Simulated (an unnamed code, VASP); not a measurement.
MgSe in VASP and in the unnamed code

The input INCAR:

```
PREC = Accurate
ENCUT = 600
EDIFF = 1E-6
ISMEAR = -1
SIGMA = 0.01
LREAL = F
LASPH = T
NELM = 120
ALGO = Normal
ISIF = 2
LWAVE = F
LCHARG = T
GGA = PS
LELF = T
LVHAR = T
NBANDS = 16
GGA_COMPAT = F
```

Contents of KPOINTS:

```
regular mesh
0
Gamma
  7 7 4
```

File POSCAR:

```
MgSe
1.0
    4.3481112297      0.0000000000      0.0000000000
   -2.1740556149      3.7655747834      0.0000000000
    0.0000000000      0.0000000000      6.8167178300
Mg Se
2 2
Direct
    0.6666666667      0.3333333333      0.4983122400
    0.3333333333      0.6666666667      0.9983122400
    0.6666666667      0.3333333333      0.8766877600
    0.3333333333      0.6666666667      0.3766877600
```

Input for the unnamed code:

```yaml
crystal:
  lattice:
    - [4.3481112297, 0.0, 0.0]
    - [-2.1740556149, 3.7655747834, 0.0]
    - [0.0, 0.0, 6.81671783]
  atoms:
    - { symbol: Mg, position: [0.6666666667, 0.3333333333, 0.49831224] }
    - { symbol: Mg, position: [0.3333333333, 0.6666666667, 0.99831224] }
    - { symbol: Se, position: [0.6666666667, 0.3333333333, 0.87668776] }
    - { symbol: Se, position: [0.3333333333, 0.6666666667, 0.37668776] }
kpoints:
  mp_grid: { grid: [7, 7, 4] }
  band_path:
    path:
      - [0.0, 0.0, 0.0]
      - [0.5, 0.0, 0.0]
      - [0.3333333333, 0.3333333333, 0.0]
      - [0.0, 0.0, 0.0]
      - [0.0, 0.0, 0.5]
      - [0.5, 0.0, 0.5]
      - [0.3333333333, 0.3333333333, 0.5]
      - [0.0, 0.0, 0.5]
      - [0.5, 0.0, 0.5]
    npoints: 5
scf:
  occupations: { method: fermi_dirac, width: 0.01 }
hamiltonian:
  xc: pbesol
  pseudopotentials: { kind: all_electron, lapw: { basis_error: 0.0005 } }
output:
  forces: true
  stress: true
  eigenvalues: true
```

Change from the starting cell: equal xx and yy strain of +3 %.

Alike in both runs: task single point; functional PBEsol; k mesh 7 × 7 × 4; occupations fermi-dirac, width 0.01 eV; no spin polarisation.

|  | VASP | unnamed code |
| --- | --- | --- |
| version | VASP 6.6.1 | unnamed code |
| potentials or method | VASP PAW PBE potentials, release 64 (Mg, Se), cutoff 600 eV | all-electron LAPW, scalar-relativistic |

|  | VASP | unnamed code | unnamed code less VASP |
| --- | --- | --- | --- |
| gap on the k mesh at the Fermi level (eV) | 2.24 | 2.24 | 0.000 |
| pressure (GPa) | -2.7 | -2.7 | +0.01 |
| traceless stress, the component that is largest in VASP (GPa) | 1.35 | 1.33 | -0.015 |
| rms of the force components (eV/Å) | 0.099 | 0.098 | -0.0006 |

VASP's potentials were made for PBE, not for PBEsol. Atom by atom the forces differ by 0.001 eV/Å (rms over components). The unnamed code ran all-electron here, and VASP with PAW potentials.

Cost of the runs:

- unnamed code: 42 s of wall time on 1 thread of an Arm Neoverse V2, started by `dft run input.yaml --threads 1 --pin off --max-ram 6144MiB --backend cpu --events-out ev --progress --plain --runs-dir out`.

Each time is that of a single run on a host shared with other jobs, which can slow it. A run may also have computed things that aren't shown. The unnamed code was a development build.
